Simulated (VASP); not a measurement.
Input of a VASP 6.6.1 run:

The input POSCAR:

```
CdS
1.0
    4.1500000000      0.0000000000      0.0000000000
   -2.0750000000      3.5940054257      0.0000000000
    0.0000000000      0.0000000000      6.7370000000
Cd S
2 2
Direct
    0.6666666667      0.3333333333      0.5000000000
    0.3333333333      0.6666666667      0.0000000000
    0.6666666667      0.3333333333      0.8750000000
    0.3333333333      0.6666666667      0.3750000000
```

File INCAR.step1:

```
SYSTEM = CdS
PREC     = Accurate       ! precision mode
ENCUT    = 550            ! plane-wave cutoff, eV
ISMEAR   = -1             ! smearing method
SIGMA    = 0.05           ! smearing width, eV
LREAL    = .False.        ! projectors in reciprocal space
LASPH    = .True.         ! aspherical terms in the spheres
NELM     = 120            ! most SCF steps
GGA      = PE             ! functional
ALGO     = Normal         ! electronic algorithm
EDIFF    = 1E-5           ! SCF threshold, eV
LWAVE    = .True.         ! write WAVECAR
LCHARG   = .False.        ! write CHGCAR
GGA_COMPAT= .False.      
IBRION   = 2              ! ionic algorithm
ISIF     = 3              ! what is computed and relaxed
EDIFFG   = -0.005         ! ionic threshold
NELMIN   = 4            
NSW      = 100            ! ionic steps
```

File INCAR.step2:

```
SYSTEM = CdS
PREC     = Accurate       ! precision mode
ENCUT    = 550            ! plane-wave cutoff, eV
EDIFF    = 1E-7           ! SCF threshold, eV
ISMEAR   = -1             ! smearing method
SIGMA    = 0.05           ! smearing width, eV
LREAL    = .False.        ! projectors in reciprocal space
LASPH    = .True.         ! aspherical terms in the spheres
NELM     = 120            ! most SCF steps
ALGO     = Normal         ! electronic algorithm
ISIF     = 3              ! what is computed and relaxed
LWAVE    = .False.        ! write WAVECAR
LCHARG   = .False.        ! write CHGCAR
METAGGA  = R2SCAN         ! meta-GGA
LMIXTAU  = .True.       
IVDW     = 13             ! dispersion correction
VDW_S6   = 1.0          
VDW_S8   = 0.6018749    
VDW_A1   = 0.51559235   
VDW_A2   = 5.77342911   
IBRION   = 2              ! ionic algorithm
NSW      = 80             ! ionic steps
EDIFFG   = -0.01          ! ionic threshold
ISTART   = 1            
GGA_COMPAT= .False.      
NELMIN   = 4
```

File KPOINTS:

```
regular mesh
0
Gamma
  7 7 4
  0 0 0
```

Potentials or basis: VASP PAW PBE potentials, release 64 (Cd, S).

The run is started by

```console
$ cat potpaw_PBE.64/Cd/POTCAR potpaw_PBE.64/S/POTCAR > POTCAR
$ cp INCAR.step1 INCAR
$ mpirun -np 1 vasp_std > vasp.out
$ cp INCAR.step2 INCAR
$ mpirun -np 1 vasp_std > vasp.out
```

Q: What does it give for the space group after relaxing (to 0.1 Å)?

A: P6_3mc (No. 186).

Q: What does it give for the dispersion energy per atom?

A: -0.116 eV.

Q: Predict the band gap on the k mesh.

A: 1.64 eV.

Q: Predict the relaxed volume.

A: 25.23 Å³/atom.

Forces in eV/Å, atoms in the order of the input:
```
Cd   0.000  0.000 -0.007
Cd   0.000  0.000 -0.007
S    0.000  0.000  0.007
S    0.000  0.000  0.007
```

Caveat: the PAW data sets were made with another functional, which shifts forces and pressure a little. Zero-point motion and thermal expansion aren't in these numbers.

The r2SCAN+D4 cell relaxation behind this (4 atoms in its input) took 15 min of wall time on one MPI rank of virtual AMD Turin. The host was shared with other jobs, which can slow a run.
